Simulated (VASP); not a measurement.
# Sr (Pm-3m) in VASP: single point with PBEsol

Aim: the single point of Sr with PBEsol.

All numbers are computed with VASP 6.6.1; they aren't measurements. Logs are shortened: lines on timing, memory, paths and dates and some standing lists are left out, and cuts for length are marked.

## Step 1: The cell of the first run

It takes space group Pm-3m (No. 221, cubic). Conventional cell: a = 4.840 Å, b = 4.840 Å, c = 4.840 Å, α = 90.00°, β = 90.00°, γ = 90.00°.

This isn't the form of Sr at room conditions, which is fcc.

## Step 2: Single point, PBEsol

INCAR reads:

```
PREC = Accurate
ENCUT = 500
EDIFF = 1E-6
ISMEAR = 0
SIGMA = 0.1
LREAL = False
LASPH = True
NELM = 120
ALGO = Normal
ISIF = 2
LWAVE = False
LCHARG = False
GGA = PS
NBANDS = 11
GGA_COMPAT = False
```

KPOINTS reads:

```
Automatic mesh
0
Gamma
  5 5 5
```

POSCAR reads:

```
Sr
1.0
    4.8395790000      0.0000000000      0.0000000000
    0.0000000000      4.8395790000      0.0000000000
    0.0000000000      0.0000000000      4.8395790000
Sr
1
Direct
    0.0000000000      0.0000000000      0.0000000000
```

Potentials or basis: VASP PAW PBE potentials, release 64 (Sr_sv).

The run is started by

```
$ cat potpaw_PBE.64/Sr_sv/POTCAR > POTCAR
$ mpirun -np 1 vasp_std > vasp.out
```

OUTCAR:

```text
PREC = Accurate
   ENCUT = 500
   EDIFF = 1E-6
   ISMEAR = 0
   LREAL = False
   LASPH = True
   NELM = 120
   ISIF = 2
   GGA = PS

 ion  position               nearest neighbor table
   1  0.000  0.000  0.000-

  LATTYP: Found a simple cubic cell.
 ALAT       =     4.8395790000

  Lattice vectors:

 A1 = (   4.8395790000,   0.0000000000,   0.0000000000)
 A2 = (   0.0000000000,   4.8395790000,   0.0000000000)
 A3 = (   0.0000000000,   0.0000000000,   4.8395790000)

Analysis of symmetry for initial positions (statically):
=====================================================================
 Subroutine PRICEL returns:
 Original cell was already a primitive cell.

 Routine SETGRP: Setting up the symmetry group for a
 simple cubic supercell.

 Subroutine GETGRP returns: Found 48 space group operations
 (whereof 48 operations were pure point group operations)
 out of a pool of 48 trial point group operations.

The static configuration has the point symmetry O_h .

Analysis of symmetry for dynamics (positions and initial velocities):
=====================================================================
 Subroutine PRICEL returns:
 Original cell was already a primitive cell.

 Routine SETGRP: Setting up the symmetry group for a
 simple cubic supercell.

 Subroutine GETGRP returns: Found 48 space group operations
 (whereof 48 operations were pure point group operations)
 out of a pool of 48 trial point group operations.

The dynamic configuration has the point symmetry O_h .

 Subroutine INISYM returns: Found 48 space group operations
 (whereof 48 operations are pure point group operations),
 and found     1 'primitive' translations

----------------------------------------------------------------------------------------

                                     Primitive cell

  volume of cell :     113.3503

  direct lattice vectors                    reciprocal lattice vectors
     4.839579000  0.000000000  0.000000000     0.206629544  0.000000000  0.000000000
     0.000000000  4.839579000  0.000000000     0.000000000  0.206629544  0.000000000
     0.000000000  0.000000000  4.839579000     0.000000000  0.000000000  0.206629544

  length of vectors
     4.839579000  4.839579000  4.839579000     0.206629544  0.206629544  0.206629544

  position of ions in fractional coordinates (direct lattice)
     0.000000000  0.000000000  0.000000000

  ion indices of the primitive-cell ions
   primitive index   ion index
                 1           1

----------------------------------------------------------------------------------------

 KPOINTS: Automatic mesh

Automatic generation of k-mesh.
 Grid dimensions read from file:
 generate k-points for:    5    5    5

 Generating k-lattice:

  Cartesian coordinates                     Fractional coordinates (reciprocal lattice)
     0.041325909  0.000000000  0.000000000     0.200000000  0.000000000  0.000000000
     0.000000000  0.041325909  0.000000000     0.000000000  0.200000000  0.000000000
     0.000000000  0.000000000  0.041325909     0.000000000  0.000000000  0.200000000

  Length of vectors
     0.041325909  0.041325909  0.041325909

  Shift w.r.t. Gamma in fractional coordinates (k-lattice)
     0.000000000  0.000000000  0.000000000

 Subroutine IBZKPT returns following result:
 ===========================================

 Found     10 irreducible k-points:

 Following reciprocal coordinates:
            Coordinates               Weight
  0.000000  0.000000  0.000000      1.000000
  0.200000  0.000000  0.000000      6.000000
  0.400000  0.000000  0.000000      6.000000
  0.200000  0.200000  0.000000     12.000000
  0.400000  0.200000  0.000000     24.000000
  0.400000  0.400000  0.000000     12.000000
  0.200000  0.200000  0.200000      8.000000
  0.400000  0.200000  0.200000     24.000000
  0.400000  0.400000  0.200000     24.000000
  0.400000  0.400000  0.400000      8.000000
   k-points           NKPTS =     10   k-points in BZ     NKDIM =     10   number of bands    NBANDS=     11
   number of dos      NEDOS =    301   number of ions     NIONS =      1
   total plane-waves  NPLWV =  46656
   dimension x,y,z NGX =    36 NGY =   36 NGZ =   36
   dimension x,y,z NGXF=    72 NGYF=   72 NGZF=   72
   ions per type =               1
   NGX,Y,Z   is equivalent  to a cutoff of  12.37, 12.37, 12.37 a.u.
   NGXF,Y,Z  is equivalent  to a cutoff of  24.73, 24.73, 24.73 a.u.
 SYSTEM =  unknown system
   PREC   = accura    normal or accurate (medium, high low for compatibility)
   ISTART =      0    job   : 0-new  1-cont  2-samecut
   ICHARG =      2    charge: 1-file 2-atom 10-const
   ISPIN  =      1    spin polarized calculation?
   LNONCOLLINEAR =      F non collinear calculations
   LSORBIT =      F    spin-orbit coupling
   LASPH  =      T    aspherical Exc in radial PAW
   ENCUT  =  500.0 eV  36.75 Ry    6.06 a.u.   8.82  8.82  8.82*2*pi/ulx,y,z
   NELM   =    120;   NELMIN=  2; NELMDL= -5     # of ELM steps
   EDIFF  = 0.1E-05   stopping-criterion for ELM
   LREAL  =      F    real-space projection
[... 7 lines left out ...]
   TEBEG  =    0.0;   TEEND  =   0.0 temperature during run
   PSTRESS=    0.0 pullay stress
   NELECT =      10.0000    total number of electrons
   NUPDOWN=      -1.0000    fix difference up-down
   EMIN   =  10.00;   EMAX   =-10.00  energy-range for DOS
   EFERMI =   0.00;   METHOD = LEGACY
   ISMEAR =     0;   SIGMA  =   0.10  broadening in eV -4-tet -1-fermi 0-gaus
   EFERMI_NEDOS =   21; number of points for ismear=-14 and -15
   IALGO  =     38    algorithm
   IMIX   =      4    mixing-type and parameters
     AMIX     =   0.40;   BMIX     =  1.00
     AMIX_MAG =   1.60;   BMIX_MAG =  1.00
  volume/ion in A,a.u.               =     113.35       764.93
  Fermi-wavevector in a.u.,A,eV,Ry     =   0.728787  1.377208  7.226468  0.531130
  Thomas-Fermi vector in A             =   1.820347
   LORBIT       =      0    0 simple, 1 ext, 2 COOP (PROOUT), +10 PAW based schemes
   GGA     = PS    functional components
   LHFCALC =     F    Hartree Fock is set to
   AEXX    =    0.0000 exact exchange contribution
   IVDW    =     0    specifies the selected vdW correction
   LEPSILON=     F    determine dielectric tensor
   LRPA    =     F    only Hartree local field effects (RPA)
 non-spin polarized calculation
 Gauss-broadening in eV      SIGMA  =   0.10
  energy-cutoff  :      500.00
  volume of cell :      113.35
 maximum number of plane-waves:      2899
 NGX is ok and might be reduce to    36
   NGX = 17   NGY = 17   NGZ = 17

 number of electron      10.0000000 magnetization

 Free energy of the ion-electron system (eV)
  ---------------------------------------------------
  ext. energy  EPLUGINS =         0.00000000
  ---------------------------------------------------
  free energy    TOTEN  =        -0.93270115 eV

  energy without entropy =       -0.92524768  energy(sigma->0) =       -0.92897442

 E-fermi :  -0.3558     XC(G=0):  -5.4664

 val. band max:       -0.4215892255   @ k =   0.4000   0.0000   0.0000
 cond. band min:      -0.2751960322   @ k =   0.4000   0.2000   0.0000
 fundamental gap:      0.1463931933
 Fermi energy:        -0.3558294086

 k-point     1 :       0.0000    0.0000    0.0000
  band No.  band energies     occupation
      1     -38.2255      2.00000
      2     -20.1459      2.00000
      3     -20.1459      2.00000
      4     -20.1459      2.00000
      5      -2.9525      2.00000
      6       0.3492      0.00000
      7       0.3492      0.00000
      8       2.4077      0.00000
      9       2.4077      0.00000
     10       2.4077      0.00000
     11       3.8926      0.00000

 k-point     2 :       0.2000    0.0000    0.0000
  band No.  band energies     occupation
      1     -38.2252      2.00000
      2     -20.1539      2.00000
      3     -20.1453      2.00000
      4     -20.1453      2.00000
      5      -2.6714      2.00000
      6       0.2673      0.00000
      7       0.4351      0.00000
      8       2.0459      0.00000
      9       2.0459      0.00000
     10       2.4333      0.00000
     11       2.9097      0.00000

 k-point     3 :       0.4000    0.0000    0.0000
  band No.  band energies     occupation
      1     -38.2249      2.00000
      2     -20.1668      2.00000
      3     -20.1443      2.00000
      4     -20.1443      2.00000
      5      -1.9575      2.00000
      6      -0.4216      1.64762
      7       0.5900      0.00000
      8       1.6684      0.00000
      9       1.6684      0.00000
     10       2.4757      0.00000
     11       2.6725      0.00000

 k-point     4 :       0.2000    0.2000    0.0000
  band No.  band energies     occupation
      1     -38.2250      2.00000
      2     -20.1534      2.00000
      3     -20.1532      2.00000
      4     -20.1447      2.00000
      5      -2.3890      2.00000
      6       0.3960      0.00000
      7       0.3962      0.00000
      8       1.5425      0.00000
      9       2.0255      0.00000
     10       2.1750      0.00000
     11       3.3273      0.00000

 k-point     5 :       0.4000    0.2000    0.0000
  band No.  band energies     occupation
      1     -38.2247      2.00000
      2     -20.1661      2.00000
      3     -20.1522      2.00000
      4     -20.1437      2.00000
      5      -1.6635      2.00000
      6      -0.2752      0.25415
      7       0.6494      0.00000
      8       1.3026      0.00000
      9       1.7244      0.00000
     10       2.1831      0.00000
     11       2.7842      0.00000

 k-point     6 :       0.4000    0.4000    0.0000
  band No.  band energies     occupation
      1     -38.2243      2.00000
      2     -20.1650      2.00000
      3     -20.1649      2.00000
      4     -20.1428      2.00000
      5      -0.9304      2.00000
      6      -0.0886      0.00016
      7       0.5273      0.00000
      8       0.8877      0.00000
      9       1.8081      0.00000
     10       1.8453      0.00000
     11       2.8590      0.00000

 k-point     7 :       0.2000    0.2000    0.2000
  band No.  band energies     occupation
      1     -38.2248      2.00000
      2     -20.1528      2.00000
      3     -20.1525      2.00000
      4     -20.1525      2.00000
      5      -2.1055      2.00000
      6       0.4953      0.00000
      7       0.4953      0.00000
      8       1.3657      0.00000
      9       1.7584      0.00000
     10       1.7584      0.00000
     11       3.6640      0.00000

 k-point     8 :       0.4000    0.2000    0.2000
  band No.  band energies     occupation
      1     -38.2244      2.00000
      2     -20.1654      2.00000
      3     -20.1517      2.00000
      4     -20.1515      2.00000
      5      -1.3686      2.00000
      6      -0.1144      0.00064
      7       0.7495      0.00000
      8       1.2199      0.00000
      9       1.5152      0.00000
     10       1.8014      0.00000
     11       2.9347      0.00000

 k-point     9 :       0.4000    0.4000    0.2000
  band No.  band energies     occupation
      1     -38.2241      2.00000
      2     -20.1643      2.00000
      3     -20.1642      2.00000
      4     -20.1506      2.00000
      5      -0.6300      1.99989
      6       0.1370      0.00000
      7       0.5148      0.00000
      8       0.9277      0.00000
      9       1.5389      0.00000
     10       1.7077      0.00000
     11       3.1039      0.00000

 k-point    10 :       0.4000    0.4000    0.4000
  band No.  band energies     occupation
      1     -38.2237      2.00000
      2     -20.1632      2.00000
      3     -20.1631      2.00000
      4     -20.1631      2.00000
      5      -0.0169      0.00000
      6       0.4744      0.00000
      7       0.4744      0.00000
      8       1.0325      0.00000
      9       1.5742      0.00000
     10       1.5742      0.00000
     11       3.2969      0.00000

------------------------ aborting loop because EDIFF is reached ----------------------------------------

  FORCE on cell =-STRESS in cart. coord.  units (eV):
  Direction    XX          YY          ZZ          XY          YZ          ZX
  --------------------------------------------------------------------------------------
  -------------------------------------------------------------------------------------
  Total       -1.0809248     -1.0809248     -1.0809248      0.0000000      0.0000000     -0.0000000
  in kB      -15.2785906    -15.2785906    -15.2785906      0.0000000      0.0000000     -0.0000000
  external PRESSURE =     -15.2785906 kB  Pullay stress =       0.0000000 kB

 VOLUME and BASIS-vectors are now :
 -----------------------------------------------------------------------------
  energy-cutoff  :      500.00
  volume of cell :      113.35
      direct lattice vectors                 reciprocal lattice vectors
     4.839579000  0.000000000  0.000000000     0.206629544  0.000000000  0.000000000
     0.000000000  4.839579000  0.000000000     0.000000000  0.206629544  0.000000000
     0.000000000  0.000000000  4.839579000     0.000000000  0.000000000  0.206629544

 POSITION                                       TOTAL-FORCE (eV/Angst)
 -----------------------------------------------------------------------------------
      0.00000      0.00000      0.00000         0.000000      0.000000      0.000000
 -----------------------------------------------------------------------------------
    total drift:                                0.000000      0.000000     -0.000000

  FREE ENERGIE OF THE ION-ELECTRON SYSTEM (eV)
  ---------------------------------------------------
  free  energy   TOTEN  =        -0.9327011496 eV

  energy  without entropy=       -0.9252476841  energy(sigma->0) =       -0.92897442
```

Run time: 9.9 s. Hardware: 1 thread of Intel Xeon Platinum 8259CL at 2.50GHz (Skylake/Cascade Lake), shared host; peak memory 0.19 GiB.

Results:

* Free energy: -0.9327 eV
* Pressure: -1.5 GPa
* Band gap on the k mesh: zero (bands 5 and 6 overlap by 0.40 eV)

Levels at points of the mesh, in eV from the Fermi level:
| k point | band 3 | band 4 | band 5 | band 6 | band 7 | band 8 |
| --- | --- | --- | --- | --- | --- | --- |
| (0.00, 0.00, 0.00) | -19.79 | -19.79 | -2.60 | 0.71 | 0.71 | 2.76 |

Caveat: the PAW data sets were made with another functional, which shifts forces and pressure a little.
